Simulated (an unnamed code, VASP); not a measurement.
**Sn: VASP beside the unnamed code**

```xyz
1
Lattice="-1.8992 1.9531 2.3383 1.8992 -1.9531 2.3383 1.8992 1.9531 -2.3383" Properties=species:S:1:pos:R:3 pbc="T T T"
Sn    0.0000    0.0000    0.0000
```

Change from the starting cell: strain +0.1000 x Voigt [1, 1, 0, 0, 0, 0], atoms carried along.

Alike in both runs: task single point; functional PBEsol; k mesh 20 × 20 × 20; occupations gaussian, width 0.15 eV; no spin polarisation.

|  | VASP | unnamed code |
| --- | --- | --- |
| version | VASP 6.6.1 | unnamed code |
| potentials or method | VASP PAW PBE potentials, release 64 (Sn_d) | scalar-relativistic, plane waves, PAW |
| plane-wave cutoff (eV) | 520 | 420 |
| valence electrons in the cell | 14 | 14 |

```tsv
	VASP	unnamed code	unnamed code less VASP
gap on the k mesh at the Fermi level (eV)	none	none	-
pressure (GPa)	-8.0	-8.0	+0.02
traceless stress, the component that is largest in VASP (GPa)	0.40	0.40	-0.002
```

VASP's potentials were made for PBE, not for PBEsol. A gap of «none» marks a metal or a gap that the smearing closes. With one functional, cell and mesh, what is left measures potentials, basis and numerics.
